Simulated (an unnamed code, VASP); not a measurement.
# Al3Cu in VASP and in the unnamed code

File INCAR:

```
PREC = Accurate
ENCUT = 600
EDIFF = 1E-6
ISMEAR = -1
SIGMA = 0.05
LREAL = False
LASPH = True
NELM = 120
ALGO = Normal
ISIF = 2
LWAVE = False
LCHARG = False
GGA = PS
NBANDS = 18
GGA_COMPAT = False
```

File KPOINTS:

```
regular mesh
0
Gamma
  7 7 7
```

POSCAR

```
Al3Cu
1.0
    3.8440438081      0.0000000000      0.0000000000
    0.0000000000      3.8440438081      0.0000000000
    0.0000000000      0.0000000000      3.8440438081
Cu Al
1 3
Direct
    0.0000000000      0.0000000000      0.0000000000
    0.5000000000      0.5000000000      0.0000000000
    0.5000000000      0.0000000000      0.5000000000
    0.0000000000      0.5000000000      0.5000000000
```

The input input.yaml:

```yaml
crystal:
  lattice:
    - [3.8440438081, 0.0, 0.0]
    - [0.0, 3.8440438081, 0.0]
    - [0.0, 0.0, 3.8440438081]
  atoms:
    - { symbol: Cu, position: [0.0, 0.0, 0.0] }
    - { symbol: Al, position: [0.5, 0.5, 0.0] }
    - { symbol: Al, position: [0.5, 0.0, 0.5] }
    - { symbol: Al, position: [0.0, 0.5, 0.5] }
kpoints:
  mp_grid: { grid: [7, 7, 7] }
scf:
  occupations: { method: fermi_dirac, width: 0.05 }
hamiltonian:
  xc: pbesol
  pseudopotentials: { kind: all_electron, lapw: { basis_error: 0.001 } }
output:
  forces: true
  stress: true
  eigenvalues: true
```

Change from the starting cell: volume scaled by 0.94.

Alike in both runs: task single point; functional PBEsol; k mesh 7 × 7 × 7; occupations fermi-dirac, width 0.05 eV; no spin polarisation.

|  | VASP | unnamed code |
| --- | --- | --- |
| version | VASP 6.6.1 | unnamed code |
| potentials or method | VASP PAW PBE potentials, release 64 (Cu, Al), cutoff 600 eV | all-electron LAPW, scalar-relativistic |

|  | VASP | unnamed code | unnamed code less VASP |
| --- | --- | --- | --- |
| gap on the k mesh at the Fermi level (eV) | none | none | - |
| pressure (GPa) | 4.1 | 3.9 | -0.21 |

VASP's potentials were made for PBE, not for PBEsol. A gap of «none» marks a metal or a gap that the smearing closes. The unnamed code ran all-electron here, and VASP with PAW potentials.

Time and hardware:

|  | VASP | unnamed code |
| --- | --- | --- |
| wall time | not given | 5.2 s |
| run on | 1 core | 2 threads |
| processor | Intel Xeon 8259CL | Arm Neoverse V2 |
| launch command | `mpirun -np 1 vasp_std > vasp.out` | `dft run input.yaml --threads 2 --pin off --max-ram 8192MiB --backend cpu --events-out ev --progress --plain --runs-dir out` |

Each time is that of a single run on a shared host, so it is rough. A run may also have computed things that aren't shown. The unnamed code was a development build.
